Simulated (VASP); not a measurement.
# S (R-3) in VASP: further runs

The runs below take S through single point, with PBE+D3(BJ).

Program: VASP 6.6.1. These are calculated values, not measurements. Logs are shortened: lines on timing, memory, paths and dates and some standing lists are left out, and cuts for length are marked.

**1. The cell of the first run**

It takes space group R-3 (No. 148, trigonal). Conventional cell: a = 10.699 Å, b = 10.699 Å, c = 4.325 Å, α = 90.00°, β = 90.00°, γ = 120.00°. Within 2.8 Å of S (site symmetry 1) lie 2 S at 2.08 Å.

**2. Single point, PBE+D3(BJ) (23.82 Å³/atom)**

INCAR reads:

```
PREC = Accurate
ENCUT = 520
EDIFF = 1E-6
ISMEAR = 0
SIGMA = 0.02
LREAL = F
LASPH = T
NELM = 100
ALGO = Normal
ISIF = 2
LWAVE = F
LCHARG = T
GGA = PE
IVDW = 12
LELF = T
LVHAR = T
NBANDS = 27
```

KPOINTS reads:

```
Automatic mesh
0
Gamma
  9 9 9
```

POSCAR reads:

```
S
1.0
    5.3495993982      3.0885926526      1.4417005615
   -5.3495993982      3.0885926526      1.4417005615
    0.0000000000     -6.1771853053      1.4417005614
S
6
Direct
    0.2546113239      0.1454072923      0.9109941711
    0.9109941711      0.2546113239      0.1454072923
    0.1454072923      0.9109941711      0.2546113239
    0.7453886761      0.8545927077      0.0890058289
    0.0890058289      0.7453886761      0.8545927077
    0.8545927077      0.0890058289      0.7453886761
```

Potentials or basis: VASP PAW PBE potentials, release 64 (S).

Launch:

```bash
$ cat potpaw_PBE.64/S/POTCAR > POTCAR
$ mpirun -np 1 vasp_std > vasp.out
```

OUTCAR:

```text
PREC = Accurate
   ENCUT = 520
   EDIFF = 1E-6
   ISMEAR = 0
   LREAL = F
   LASPH = T
   NELM = 100
   ISIF = 2
   GGA = PE
   IVDW = 12
 IVDW          = 12

 ion  position               nearest neighbor table
   1  0.255  0.145  0.911-   6 2.08   5 2.08
   2  0.911  0.255  0.145-   4 2.08   6 2.08
   3  0.145  0.911  0.255-   4 2.08   5 2.08
   4  0.745  0.855  0.089-   3 2.08   2 2.08
   5  0.089  0.745  0.855-   1 2.08   3 2.08
   6  0.855  0.089  0.745-   1 2.08   2 2.08

  LATTYP: Found a trigonal (rhomboedric) cell.
 ALAT       =     6.3431946844
 COS(alpha) =    -0.4225136306

  Lattice vectors:

 A1 = (   5.3495993982,   3.0885926526,   1.4417005615)
 A2 = (  -5.3495993982,   3.0885926526,   1.4417005615)
 A3 = (   0.0000000000,  -6.1771853053,   1.4417005614)

Analysis of symmetry for initial positions (statically):
=====================================================================
 Subroutine PRICEL returns:
 Original cell was already a primitive cell.

 Routine SETGRP: Setting up the symmetry group for a
 trigonal (rhombohedral) supercell.

 Subroutine GETGRP returns: Found  6 space group operations
 (whereof  6 operations were pure point group operations)
 out of a pool of 12 trial point group operations.

The static configuration has the point symmetry S_6 .

Analysis of symmetry for dynamics (positions and initial velocities):
=====================================================================
 Subroutine PRICEL returns:
 Original cell was already a primitive cell.

 Routine SETGRP: Setting up the symmetry group for a
 trigonal (rhombohedral) supercell.

 Subroutine GETGRP returns: Found  6 space group operations
 (whereof  6 operations were pure point group operations)
 out of a pool of 12 trial point group operations.

The dynamic configuration has the point symmetry S_6 .

 Subroutine INISYM returns: Found  6 space group operations
 (whereof  6 operations are pure point group operations),
 and found     1 'primitive' translations

----------------------------------------------------------------------------------------

                                     Primitive cell

  volume of cell :     142.9250

  direct lattice vectors                    reciprocal lattice vectors
     5.349599398  3.088592653  1.441700562     0.093464942  0.053962010  0.231208437
    -5.349599398  3.088592653  1.441700562    -0.093464942  0.053962010  0.231208437
     0.000000000 -6.177185305  1.441700561     0.000000000 -0.107924019  0.231208437

  length of vectors
     6.343194684  6.343194684  6.343194684     0.255156688  0.255156688  0.255156688

  position of ions in fractional coordinates (direct lattice)
     0.254611324  0.145407292  0.910994171
     0.910994171  0.254611324  0.145407292
     0.145407292  0.910994171  0.254611324
     0.745388676  0.854592708  0.089005829
     0.089005829  0.745388676  0.854592708
     0.854592708  0.089005829  0.745388676

  ion indices of the primitive-cell ions
   primitive index   ion index
                 1           1
                 2           2
                 3           3
                 4           4
                 5           5
                 6           6

----------------------------------------------------------------------------------------

 KPOINTS: Automatic mesh

Automatic generation of k-mesh.
 Grid dimensions read from file:
 generate k-points for:    9    9    9

 Generating k-lattice:

  Cartesian coordinates                     Fractional coordinates (reciprocal lattice)
     0.010384994  0.005995779  0.025689826     0.111111111  0.000000000 -0.000000000
    -0.010384994  0.005995779  0.025689826     0.000000000  0.111111111 -0.000000000
     0.000000000 -0.011991558  0.025689826    -0.000000000 -0.000000000  0.111111111

  Length of vectors
     0.028350743  0.028350743  0.028350743

  Shift w.r.t. Gamma in fractional coordinates (k-lattice)
     0.000000000  0.000000000  0.000000000

 Subroutine IBZKPT returns following result:
 ===========================================

 Found    125 irreducible k-points:

 Following reciprocal coordinates:
            Coordinates               Weight
  0.000000  0.000000  0.000000      1.000000
  0.111111 -0.000000  0.000000      6.000000
  0.222222  0.000000  0.000000      6.000000
  0.333333  0.000000 -0.000000      6.000000
  0.444444  0.000000  0.000000      6.000000
  0.111111  0.111111  0.000000      6.000000
[... 16 lines left out ...]
  0.444444  0.222222  0.000000      6.000000
 -0.444444  0.000000 -0.222222      6.000000
 [... further k-points ...]
   k-points           NKPTS =    125   k-points in BZ     NKDIM =    125   number of bands    NBANDS=     27
   number of dos      NEDOS =    301   number of ions     NIONS =      6
   total plane-waves  NPLWV = 110592
   dimension x,y,z NGX =    48 NGY =   48 NGZ =   48
   dimension x,y,z NGXF=    96 NGYF=   96 NGZF=   96
   ions per type =               6
   NGX,Y,Z   is equivalent  to a cutoff of  12.58, 12.58, 12.58 a.u.
   NGXF,Y,Z  is equivalent  to a cutoff of  25.16, 25.16, 25.16 a.u.
 SYSTEM =  unknown system
   PREC   = accura    normal or accurate (medium, high low for compatibility)
   ISTART =      0    job   : 0-new  1-cont  2-samecut
   ICHARG =      2    charge: 1-file 2-atom 10-const
   ISPIN  =      1    spin polarized calculation?
   LNONCOLLINEAR =      F non collinear calculations
   LSORBIT =      F    spin-orbit coupling
   LASPH  =      T    aspherical Exc in radial PAW
   ENCUT  =  520.0 eV  38.22 Ry    6.18 a.u.  11.79 11.79 11.79*2*pi/ulx,y,z
   NELM   =    100;   NELMIN=  2; NELMDL= -5     # of ELM steps
   EDIFF  = 0.1E-05   stopping-criterion for ELM
   LREAL  =      F    real-space projection
   EDIFFG = 0.1E-04   stopping-criterion for IOM
   NSW    =      0    number of steps for IOM
   IBRION =     -1    ionic relax: 0-MD 1-quasi-New 2-CG
   NFREE  =      0    steps in history (QN), initial steepest desc. (CG)
   ISIF   =      2    stress and relaxation
   ISYM   =      2    0-nonsym 1-usesym 2-fastsym
   POTIM  = 0.5000    time-step for ionic-motion
   TEBEG  =    0.0;   TEEND  =   0.0 temperature during run
   PSTRESS=    0.0 pullay stress
   NELECT =      36.0000    total number of electrons
   NUPDOWN=      -1.0000    fix difference up-down
   EMIN   =  10.00;   EMAX   =-10.00  energy-range for DOS
   EFERMI =   0.00;   METHOD = LEGACY
   ISMEAR =     0;   SIGMA  =   0.02  broadening in eV -4-tet -1-fermi 0-gaus
   EFERMI_NEDOS =   21; number of points for ismear=-14 and -15
   IALGO  =     38    algorithm
   IMIX   =      4    mixing-type and parameters
     AMIX     =   0.40;   BMIX     =  1.00
     AMIX_MAG =   1.60;   BMIX_MAG =  1.00
  volume/ion in A,a.u.               =      23.82       160.75
  Fermi-wavevector in a.u.,A,eV,Ry     =   1.033887  1.953762 14.543561  1.068922
  Thomas-Fermi vector in A             =   2.168155
   LORBIT       =      0    0 simple, 1 ext, 2 COOP (PROOUT), +10 PAW based schemes
   GGA     = PE    functional components
   LHFCALC =     F    Hartree Fock is set to
   AEXX    =    0.0000 exact exchange contribution
   IVDW    =    12    specifies the selected vdW correction
   LEPSILON=     F    determine dielectric tensor
   LRPA    =     F    only Hartree local field effects (RPA)
 non-spin polarized calculation
 Gauss-broadening in eV      SIGMA  =   0.02
  energy-cutoff  :      520.00
  volume of cell :      142.93
 maximum number of plane-waves:      3875
   NGX = 23   NGY = 23   NGZ = 23

 number of electron      36.0000001 magnetization

 Free energy of the ion-electron system (eV)
  ---------------------------------------------------
  ext. energy  EPLUGINS =         0.00000000
  ---------------------------------------------------
  free energy    TOTEN  =       -24.26993936 eV

  energy without entropy =      -24.26993936  energy(sigma->0) =      -24.26993936

 E-fermi :   2.8443     XC(G=0):  -8.6440

 val. band max:        2.7230965204   @ k =  -0.4444   0.4444   0.4444
 cond. band min:       4.7448407489   @ k =  -0.2222   0.2222   0.1111
 fundamental gap:      2.0217442285
 Fermi energy:         2.8442529179

 k-point     1 :       0.0000    0.0000    0.0000
  band No.  band energies     occupation
      1     -13.8838      2.00000
      2     -11.9317      2.00000
      3     -11.9317      2.00000
      4      -8.8457      2.00000
      5      -8.8457      2.00000
      6      -6.1469      2.00000
[... 19 lines left out ...]
     26       9.7155      0.00000
     27       9.7157      0.00000

 k-point     2 :       0.1111   -0.0000    0.0000
  band No.  band energies     occupation
      1     -13.8607      2.00000
      2     -11.9491      2.00000
      3     -11.9322      2.00000
      4      -8.8435      2.00000
      5      -8.8123      2.00000
      6      -6.1713      2.00000
[... 19 lines left out ...]
     26       9.6407      0.00000
     27       9.8259      0.00000

 k-point     3 :       0.2222    0.0000    0.0000
  band No.  band energies     occupation
      1     -13.8000      2.00000
      2     -11.9941      2.00000
      3     -11.9335      2.00000
      4      -8.8374      2.00000
      5      -8.7266      2.00000
      6      -6.2422      2.00000
[... 19 lines left out ...]
     26       9.5834      0.00000
     27       9.9835      0.00000

 k-point     4 :       0.3333    0.0000   -0.0000
  band No.  band energies     occupation
      1     -13.7266      2.00000
      2     -12.0478      2.00000
      3     -11.9350      2.00000
      4      -8.8301      2.00000
      5      -8.6265      2.00000
      6      -6.3378      2.00000
[... 19 lines left out ...]
     26       9.9389      0.00000
     27      10.2380      0.00000
[... 516 lines left out ...]
      4      -8.7684      2.00000
      5      -8.5936      2.00000
      6      -6.3847      2.00000
[... 19 lines left out ...]
     26      10.1282      0.00000
     27      10.8894      0.00000

 k-point    23 :       0.4444    0.2222    0.0000
  band No.  band energies     occupation
      1     -13.6555      2.00000
      2     -12.1495      2.00000
      3     -11.9915      2.00000
      4      -8.8390      2.00000
      5      -8.5283      2.00000
      6      -6.2840      2.00000
[... 19 lines left out ...]
     26      10.0387      0.00000
     27      10.3478      0.00000

 k-point    24 :      -0.4444    0.0000   -0.2222
  band No.  band energies     occupation
      1     -13.6552      2.00000
      2     -12.1577      2.00000
      3     -11.9830      2.00000
      4      -8.8009      2.00000
      5      -8.5773      2.00000
      6      -6.2669      2.00000
[... 19 lines left out ...]
     26       9.9099      0.00000
     27      10.5972      0.00000

 [... further k-points ...]

------------------------ aborting loop because EDIFF is reached ----------------------------------------

 Edisp (eV)   -1.47749

 E8    (eV) :    -0.5287

  FORCE on cell =-STRESS in cart. coord.  units (eV):
  Direction    XX          YY          ZZ          XY          YZ          ZX
  --------------------------------------------------------------------------------------
  -------------------------------------------------------------------------------------
  Total      -1.06053    -1.06053    -0.72847     0.00000     0.00000     0.00000
  in kB     -11.88840   -11.88840    -8.16613     0.00000     0.00000     0.00000
  external pressure =      -10.65 kB  Pullay stress =        0.00 kB

 VOLUME and BASIS-vectors are now :
 -----------------------------------------------------------------------------
  energy-cutoff  :      520.00
  volume of cell :      142.93
      direct lattice vectors                 reciprocal lattice vectors
     5.349599398  3.088592653  1.441700562     0.093464942  0.053962010  0.231208437
    -5.349599398  3.088592653  1.441700562    -0.093464942  0.053962010  0.231208437
     0.000000000 -6.177185305  1.441700561     0.000000000 -0.107924019  0.231208437

 POSITION                                       TOTAL-FORCE (eV/Angst)
 -----------------------------------------------------------------------------------
      0.58420     -4.39189      1.89009        -0.033779     -0.093350     -0.084061
      3.51139      2.70187      1.89009         0.097733      0.017421     -0.084061
     -4.09558      1.69001      1.89009        -0.063954      0.075929     -0.084061
     -0.58420      4.39189      2.43501         0.033779      0.093350      0.084061
     -3.51139     -2.70187      2.43501        -0.097733     -0.017421      0.084061
      4.09558     -1.69001      2.43501         0.063954     -0.075929      0.084061
 -----------------------------------------------------------------------------------
    total drift:                                0.000000     -0.000000     -0.000000

  FREE ENERGIE OF THE ION-ELECTRON SYSTEM (eV)
  ---------------------------------------------------
  free  energy   TOTEN  =       -25.7474287691 eV

  energy  without entropy=      -25.7474287691  energy(sigma->0) =      -25.74742877
```

Run time: 4.9 min. Hardware: 1 thread of Intel Xeon 6975P-C (Granite Rapids), shared host; peak memory 0.52 GiB.

Results:

```
Free energy                : -25.7474 eV
Pressure                   : -1.1 GPa
Largest force              : 0.130 eV/Å
Band gap on the k mesh     : 2.02 eV (least direct gap 2.11 eV)
Dispersion energy per atom : -0.246 eV
```

Forces in eV/Å, atoms in the order of the input:
```
S   -0.034 -0.093 -0.084
S    0.098  0.017 -0.084
S   -0.064  0.076 -0.084
S    0.034  0.093  0.084
S   -0.098 -0.017  0.084
S    0.064 -0.076  0.084
```

Stress tensor (GPa, compression positive):
```
-1.19  0.00  0.00
 0.00 -1.19  0.00
 0.00  0.00 -0.82
```

**3. Single point, PBE+D3(BJ) (24.72 Å³/atom)**

This run uses another cell than the first one, of 24.72 Å³/atom.

INCAR reads:

```
SYSTEM = S
PREC = Accurate
ENCUT = 520
EDIFF = 1E-6
ISMEAR = 0
SIGMA = 0.02
LREAL = .False.
LASPH = .True.
NELM = 100
ALGO = Normal
ISIF = 2
LWAVE = .False.
LCHARG = .False.
GGA = PE
IVDW = 12
NBANDS = 27
```

KPOINTS reads:

```
Automatic mesh
0
Gamma
  9 9 9
  0 0 0
```

POSCAR reads:

```
S
1.0
    5.3892823069      3.1115035907      1.4741529384
   -5.3892823069      3.1115035907      1.4741529384
    0.0000000000     -6.2230071813      1.4741529385
S
6
Direct
    0.2511768084      0.1426883893      0.9099319786
    0.9099319786      0.2511768084      0.1426883893
    0.1426883893      0.9099319786      0.2511768084
    0.7488231916      0.8573116107      0.0900680214
    0.0900680214      0.7488231916      0.8573116107
    0.8573116107      0.0900680214      0.7488231916
```

Potentials or basis: VASP PAW PBE potentials, release 64 (S).

Launch:

```bash
$ cat potpaw_PBE.64/S/POTCAR > POTCAR
$ mpirun -np 1 vasp_std > vasp.out
```

It took 3.5 min on 1 thread of Intel Xeon 6975P-C (Granite Rapids), shared host; peak memory 0.52 GiB.

It converged, with:

```yaml
Free_energy: -25.7260 eV
Pressure: -1.3 GPa
Largest_force: 0.128 eV/Å
Band_gap_on_the_k_mesh: 2.09 eV (least direct gap 2.17 eV)
Dispersion_energy_per_atom: -0.236 eV
```

Forces on the atoms (eV/Å):
```
S   -0.034 -0.092 -0.082
S    0.096  0.016 -0.082
S   -0.062  0.075 -0.082
S    0.034  0.092  0.082
S   -0.096 -0.016  0.082
S    0.062 -0.075  0.082
```

Stress tensor (GPa, compression positive):
```
-1.40  0.00  0.00
 0.00 -1.40  0.00
 0.00  0.00 -1.01
```

Levels at points of the mesh, in eV from the valence-band top:
```tsv
k point	band 15	band 16	band 17	band 18	band 19	band 20	band 21	band 22
(0.00, 0.00, 0.00)	-0.86	-0.86	-0.75	-0.75	2.35	2.35	3.46	3.46
```
